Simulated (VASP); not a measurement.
# Al2H (Cc) in VASP: single point with PBE

Aim: the single point of Al2H with PBE.

All numbers are computed with VASP 6.6.1; they aren't measurements. Logs are shortened: lines on timing, memory, paths and dates and some standing lists are left out, and cuts for length are marked.

## (1) The cell of the first run

Symmetry: Cc, No. 9, monoclinic system. Conventional cell: a = 7.933 Å, b = 4.879 Å, c = 7.903 Å, α = 90.00°, β = 90.03°, γ = 90.00°. Al (site symmetry 1) has 2 H at 1.89 to 1.92 Å within 2.5 Å. Within 2.5 Å of Al (site symmetry 1) lie 2 H at 1.91 to 1.93 Å. Within 2.5 Å of Al (site symmetry 1) lie 1 H at 1.88 Å. Al (site symmetry 1) has 1 H at 1.88 Å within 2.5 Å. Within 2.5 Å of H (site symmetry 1) lie 3 Al at 1.88 to 1.93 Å and 2 H at 2.44 to 2.46 Å. Within 2.5 Å of H (site symmetry 1) lie 3 Al at 1.88 to 1.92 Å and 2 H at 2.44 to 2.46 Å.

## (2) Single point, PBE

INCAR

```
SYSTEM = Al2H
PREC = Accurate ; ENCUT = 500
EDIFF = 1E-6 ; ISMEAR = 0
SIGMA = 0.1 ; LREAL = .FALSE.
LASPH = .TRUE. ; NELM = 120
ALGO = Normal ; ISIF = 2
LWAVE = .FALSE. ; LCHARG = .FALSE.
GGA = PE ; NBANDS = 26
GGA_COMPAT = .FALSE.
```

KPOINTS

```
Automatic mesh
0
G
  4 4 2
  0 0 0
```

POSCAR

```
Al2H
1.0
    3.9667410804     -2.4394490904      0.0000000000
    3.9667410804      2.4394490904      0.0000000000
   -0.0041571195      0.0000000000      7.9030600768
Al H
8 4
Direct
    0.6404128049      0.1459389453      0.5590780591
    0.1459389453      0.6404128049      0.0590780591
    0.3562445890      0.8583521837      0.7725472756
    0.8583521837      0.3562445890      0.2725472756
    0.7054733226      0.2024532700      0.9048475298
    0.2024532700      0.7054733226      0.4048475298
    0.0098702151      0.5136902146      0.7118413900
    0.5136902146      0.0098702151      0.2118413900
    0.3824571337      0.8724914468      0.0158369857
    0.8724914468      0.3824571337      0.5158369857
    0.9050564453      0.3993017777      0.0357725024
    0.3993017777      0.9050564453      0.5357725024
```

Potentials or basis: VASP PAW PBE potentials, release 64 (Al, H).

On the command line:

```
$ cat potpaw_PBE.64/Al/POTCAR potpaw_PBE.64/H/POTCAR > POTCAR
$ mpirun -np 1 vasp_std > vasp.out
```

OUTCAR:

```text
SYSTEM = Al2H
   PREC = Accurate
   ENCUT = 500
   EDIFF = 1E-6
   ISMEAR = 0
   LREAL = .FALSE.
   LASPH = .TRUE.
   NELM = 120
   ISIF = 2
   GGA = PE

 ion  position               nearest neighbor table
   1  0.640  0.146  0.559-  10 1.89  12 1.92   6 2.76   5 2.77   6 2.77   3 2.83   4 2.83   7 2.91
                             7 2.92   8 2.94   7 3.16
   2  0.146  0.640  0.059-   9 1.89  11 1.92   5 2.76   6 2.77   5 2.77   4 2.83   3 2.83   8 2.91
                             8 2.92   7 2.94   8 3.16
   3  0.356  0.858  0.773-  12 1.91   9 1.93   7 2.77   7 2.78   7 2.78   1 2.83   2 2.83   5 2.91
                             5 2.93   5 2.94   6 3.15
   4  0.858  0.356  0.273-  11 1.91  10 1.93   8 2.77   8 2.78   8 2.78   2 2.83   1 2.83   6 2.91
                             6 2.93   6 2.94   5 3.15
   5  0.705  0.202  0.905-  11 1.88   2 2.76   1 2.77   2 2.77   8 2.87   7 2.88   3 2.91   3 2.93
                             3 2.94   4 3.15   7 3.24   7 3.27
   6  0.202  0.705  0.405-  12 1.88   1 2.76   2 2.77   1 2.77   7 2.87   8 2.88   4 2.91   4 2.93
                             4 2.94   3 3.15   8 3.24   8 3.27
   7  0.010  0.514  0.712-  10 1.88   3 2.77   3 2.78   3 2.78   6 2.87   5 2.88   1 2.91   1 2.92
                             2 2.94   1 3.16   5 3.24   5 3.27
   8  0.514  0.010  0.212-   9 1.88   4 2.77   4 2.78   4 2.78   5 2.87   6 2.88   2 2.91   2 2.92
                             1 2.94   2 3.16   6 3.24   6 3.27
   9  0.382  0.872  0.016-   8 1.88   2 1.89   3 1.93
  10  0.872  0.382  0.516-   7 1.88   1 1.89   4 1.93
  11  0.905  0.399  0.036-   5 1.88   4 1.91   2 1.92
  12  0.399  0.905  0.536-   6 1.88   3 1.91   1 1.92

  LATTYP: Found a base centered monoclinic cell.
 ALAT       =     7.9334821608
 B/A-ratio  =     0.6149756288
 C/A-ratio  =     0.9961654933
 COS(beta)  =    -0.0005260138

  Lattice vectors:

 A1 = (   3.9667410804,  -2.4394490904,   0.0000000000)
 A2 = (   3.9667410804,   2.4394490904,   0.0000000000)
 A3 = (  -0.0041571195,   0.0000000000,   7.9030600768)

Analysis of symmetry for initial positions (statically):
=====================================================================
 Subroutine PRICEL returns:
 Original cell was already a primitive cell.

 Routine SETGRP: Setting up the symmetry group for a
 base centered monoclinic supercell.

 Subroutine GETGRP returns: Found  2 space group operations
 (whereof  1 operations were pure point group operations)
 out of a pool of  4 trial point group operations.

The static configuration has the point symmetry C_1 .
 The point group associated with its full space group is C_1h.

Analysis of symmetry for dynamics (positions and initial velocities):
=====================================================================
 Subroutine PRICEL returns:
 Original cell was already a primitive cell.

 Routine SETGRP: Setting up the symmetry group for a
 base centered monoclinic supercell.

 Subroutine GETGRP returns: Found  2 space group operations
 (whereof  1 operations were pure point group operations)
 out of a pool of  4 trial point group operations.

The dynamic configuration has the point symmetry C_1 .
 The point group associated with its full space group is C_1h.

 Subroutine INISYM returns: Found  2 space group operations
 (whereof  1 operations are pure point group operations),
 and found     1 'primitive' translations

----------------------------------------------------------------------------------------

                                     Primitive cell

  volume of cell :     152.9505

  direct lattice vectors                    reciprocal lattice vectors
     3.966741080 -2.439449090  0.000000000     0.126048056 -0.204964310  0.000066303
     3.966741080  2.439449090  0.000000000     0.126048056  0.204964310  0.000066303
    -0.004157119  0.000000000  7.903060077     0.000000000  0.000000000  0.126533266

  length of vectors
     4.656817225  4.656817225  7.903061170     0.240621041  0.240621041  0.126533266

  position of ions in fractional coordinates (direct lattice)
     0.640412805  0.145938945  0.559078059
     0.145938945  0.640412805  0.059078059
     0.356244589  0.858352184  0.772547276
     0.858352184  0.356244589  0.272547276
     0.705473323  0.202453270  0.904847530
[... 36 lines left out ...]
     0.000000000  0.000000000  0.063266633     0.000000000  0.000000000  0.500000000

  Length of vectors
     0.060155260  0.060155260  0.063266633

  Shift w.r.t. Gamma in fractional coordinates (k-lattice)
     0.000000000  0.000000000  0.000000000

 Subroutine IBZKPT returns following result:
 ===========================================

 Found     14 irreducible k-points:

 Following reciprocal coordinates:
            Coordinates               Weight
  0.000000  0.000000  0.000000      1.000000
  0.250000  0.000000  0.000000      4.000000
  0.500000  0.000000  0.000000      2.000000
  0.250000  0.250000  0.000000      2.000000
  0.500000  0.250000  0.000000      4.000000
 -0.250000  0.250000  0.000000      2.000000
  0.500000  0.500000  0.000000      1.000000
  0.000000  0.000000  0.500000      1.000000
  0.250000  0.000000  0.500000      4.000000
  0.500000  0.000000  0.500000      2.000000
  0.250000  0.250000  0.500000      2.000000
  0.500000  0.250000  0.500000      4.000000
 -0.250000  0.250000  0.500000      2.000000
  0.500000  0.500000  0.500000      1.000000
   k-points           NKPTS =     14   k-points in BZ     NKDIM =     14   number of bands    NBANDS=     26
   number of dos      NEDOS =    301   number of ions     NIONS =     12
   total plane-waves  NPLWV =  77760
   dimension x,y,z NGX =    36 NGY =   36 NGZ =   60
   dimension x,y,z NGXF=    72 NGYF=   72 NGZF=  120
   ions per type =               8   4
   NGX,Y,Z   is equivalent  to a cutoff of  12.85, 12.85, 12.62 a.u.
   NGXF,Y,Z  is equivalent  to a cutoff of  25.70, 25.70, 25.24 a.u.
 SYSTEM =  Al2H
   PREC   = accura    normal or accurate (medium, high low for compatibility)
   ISTART =      0    job   : 0-new  1-cont  2-samecut
   ICHARG =      2    charge: 1-file 2-atom 10-const
   ISPIN  =      1    spin polarized calculation?
   LNONCOLLINEAR =      F non collinear calculations
   LSORBIT =      F    spin-orbit coupling
   LASPH  =      T    aspherical Exc in radial PAW
   ENCUT  =  500.0 eV  36.75 Ry    6.06 a.u.   8.49  8.49 14.41*2*pi/ulx,y,z
   NELM   =    120;   NELMIN=  2; NELMDL= -5     # of ELM steps
   EDIFF  = 0.1E-05   stopping-criterion for ELM
   LREAL  =      F    real-space projection
   EDIFFG = 0.1E-04   stopping-criterion for IOM
   NSW    =      0    number of steps for IOM
   IBRION =     -1    ionic relax: 0-MD 1-quasi-New 2-CG
   NFREE  =      0    steps in history (QN), initial steepest desc. (CG)
   ISIF   =      2    stress and relaxation
   ISYM   =      2    0-nonsym 1-usesym 2-fastsym
   POTIM  = 0.5000    time-step for ionic-motion
   TEBEG  =    0.0;   TEEND  =   0.0 temperature during run
   PSTRESS=    0.0 pullay stress
   NELECT =      28.0000    total number of electrons
   NUPDOWN=      -1.0000    fix difference up-down
   EMIN   =  10.00;   EMAX   =-10.00  energy-range for DOS
   EFERMI =   0.00;   METHOD = LEGACY
   ISMEAR =     0;   SIGMA  =   0.10  broadening in eV -4-tet -1-fermi 0-gaus
   EFERMI_NEDOS =   21; number of points for ismear=-14 and -15
   IALGO  =     38    algorithm
   IMIX   =      4    mixing-type and parameters
     AMIX     =   0.40;   BMIX     =  1.00
     AMIX_MAG =   1.60;   BMIX_MAG =  1.00
  volume/ion in A,a.u.               =      12.75        86.01
  Fermi-wavevector in a.u.,A,eV,Ry     =   0.929560  1.756613 11.756535  0.864081
  Thomas-Fermi vector in A             =   2.055855
   LORBIT       =      0    0 simple, 1 ext, 2 COOP (PROOUT), +10 PAW based schemes
   GGA     = PE    functional components
   LHFCALC =     F    Hartree Fock is set to
   AEXX    =    0.0000 exact exchange contribution
   IVDW    =     0    specifies the selected vdW correction
   LEPSILON=     F    determine dielectric tensor
   LRPA    =     F    only Hartree local field effects (RPA)
 non-spin polarized calculation
 Gauss-broadening in eV      SIGMA  =   0.10
  energy-cutoff  :      500.00
  volume of cell :      152.95
 maximum number of plane-waves:      3904
 NGX is ok and might be reduce to    36

 number of electron      27.9999999 magnetization

 Free energy of the ion-electron system (eV)
  ---------------------------------------------------
  ext. energy  EPLUGINS =         0.00000000
  ---------------------------------------------------
  free energy    TOTEN  =       -40.95621839 eV

  energy without entropy =      -40.94677386  energy(sigma->0) =      -40.95149612

 E-fermi :   6.8573     XC(G=0):  -9.9650

 val. band max:        6.7405634985   @ k =   0.0000   0.0000   0.0000
 cond. band min:       6.9130035818   @ k =   0.0000   0.0000   0.0000
 fundamental gap:      0.1724400834
 Fermi energy:         6.8572942074

 k-point     1 :       0.0000    0.0000    0.0000
  band No.  band energies     occupation
      1      -4.4165      2.00000
      2      -2.5668      2.00000
      3      -1.5811      2.00000
      4       1.5449      2.00000
      5       2.1683      2.00000
      6       3.3015      2.00000
[... 395 lines left out ...]
     25      12.4813      0.00000
     26      12.4814      0.00000

------------------------ aborting loop because EDIFF is reached ----------------------------------------

  FORCE on cell =-STRESS in cart. coord.  units (eV):
  Direction    XX          YY          ZZ          XY          YZ          ZX
  --------------------------------------------------------------------------------------
  -------------------------------------------------------------------------------------
  Total       -1.1780043      0.6802093      2.1853407      0.0000000      0.0000000      1.3147539
  in kB      -12.3397559      7.1252851     22.8917421      0.0000000      0.0000000     13.7722266
  external PRESSURE =       5.8924238 kB  Pullay stress =       0.0000000 kB

 VOLUME and BASIS-vectors are now :
 -----------------------------------------------------------------------------
  energy-cutoff  :      500.00
  volume of cell :      152.95
      direct lattice vectors                 reciprocal lattice vectors
     3.966741080 -2.439449090  0.000000000     0.126048056 -0.204964310  0.000066303
     3.966741080  2.439449090  0.000000000     0.126048056  0.204964310  0.000066303
    -0.004157119  0.000000000  7.903060077     0.000000000  0.000000000  0.126533266

 POSITION                                       TOTAL-FORCE (eV/Angst)
 -----------------------------------------------------------------------------------
      3.11693     -1.20624      4.41843        -0.005666     -0.020735     -0.020921
      3.11901      1.20624      0.46690        -0.005666      0.020735     -0.020921
      4.81478      1.22487      6.10549        -0.010449     -0.004217      0.040005
      4.81686     -1.22487      2.15396        -0.010449      0.004217      0.040005
      3.59775     -1.22709      7.15106         0.077387     -0.015997     -0.012580
      3.59983      1.22709      3.19953         0.077387      0.015997     -0.012580
      2.07387      1.22904      5.62573        -0.015610      0.000509     -0.031947
      2.07595     -1.22904      1.67420        -0.015610     -0.000509     -0.031947
      4.97799      1.19541      0.12516        -0.015025      0.017349     -0.018536
      4.97591     -1.19541      4.07669        -0.015025     -0.017349     -0.018536
      5.17390     -1.23376      0.28271        -0.030636      0.003668      0.043978
      5.17182      1.23376      4.23424        -0.030636     -0.003668      0.043978
 -----------------------------------------------------------------------------------
    total drift:                               -0.000022     -0.000000     -0.000023

  FREE ENERGIE OF THE ION-ELECTRON SYSTEM (eV)
  ---------------------------------------------------
  free  energy   TOTEN  =       -40.9562183888 eV

  energy  without entropy=      -40.9467738593  energy(sigma->0) =      -40.95149612
```

Run time: 36 s. Hardware: 1 thread of Intel Xeon 8481C, shared host; peak memory 0.26 GiB.

Results:

| Property | Result |
| --- | --- |
| Free energy | -40.9562 eV |
| Pressure | 0.6 GPa |
| Largest force | 0.080 eV/Å |
| Band gap on the k mesh | zero (bands 14 and 15 overlap by 1.24 eV) |

Forces on the atoms (eV/Å):
```
Al  -0.006 -0.021 -0.021
Al  -0.006  0.021 -0.021
Al  -0.010 -0.004  0.040
Al  -0.010  0.004  0.040
Al   0.077 -0.016 -0.013
Al   0.077  0.016 -0.013
Al  -0.016  0.001 -0.032
Al  -0.016 -0.001 -0.032
H   -0.015  0.017 -0.019
H   -0.015 -0.017 -0.019
H   -0.031  0.004  0.044
H   -0.031 -0.004  0.044
```

Stress tensor (GPa, compression positive):
```
-1.23  0.00  1.38
 0.00  0.71  0.00
 1.38  0.00  2.29
```

Caveat: the k points lie up to 0.40 Å⁻¹ apart, too coarse for converged energies and pressures of a metal.

The gap in the log of VASP goes by the Fermi energy; the results here count the filled bands.